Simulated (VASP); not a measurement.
Here is a VASP 6.6.1 calculation.

File INCAR:

```
SYSTEM = CaO
  PREC = Accurate
  ENCUT = 600
  EDIFF = 1E-6
  ISMEAR = 0
  SIGMA = 0.02
  LREAL = .FALSE.
  LASPH = .TRUE.
  NELM = 120
  ALGO = Normal
  ISIF = 2
  LWAVE = .FALSE.
  LCHARG = .TRUE.
  GGA = PE
  LELF = .TRUE.
  LVHAR = .TRUE.
  NBANDS = 15
  GGA_COMPAT = .FALSE.
```

The input KPOINTS:

```
regular mesh
0
G
  14 14 14
  0 0 0
```

File POSCAR:

```
CaO
1.0
    0.0000000000      2.4156465460      2.4156465460
    2.4156465460      0.0000000000      2.4156465460
    2.4156465460      2.4156465460      0.0000000000
Ca O
1 1
Direct
    0.0000000000      0.0000000000      0.0000000000
    0.5000000000      0.5000000000      0.5000000000
```

Potentials or basis: VASP PAW PBE potentials, release 64 (Ca_sv, O).

Run with:

```bash
$ cat potpaw_PBE.64/Ca_sv/POTCAR potpaw_PBE.64/O/POTCAR > POTCAR
$ mpirun -np 1 vasp_std > vasp.out
```

Q: What does it give for the band gap on the k mesh?

A: 3.64 eV (least direct gap 4.02 eV).

Q: What does it give for the pressure?

A: 0.4 GPa.

A k mesh can miss the band edges.

The PBE single point behind this (2 atoms in its input) took 41 s of wall time on one MPI rank of Intel Xeon (Emerald Rapids). The host was shared, so the time is rough.
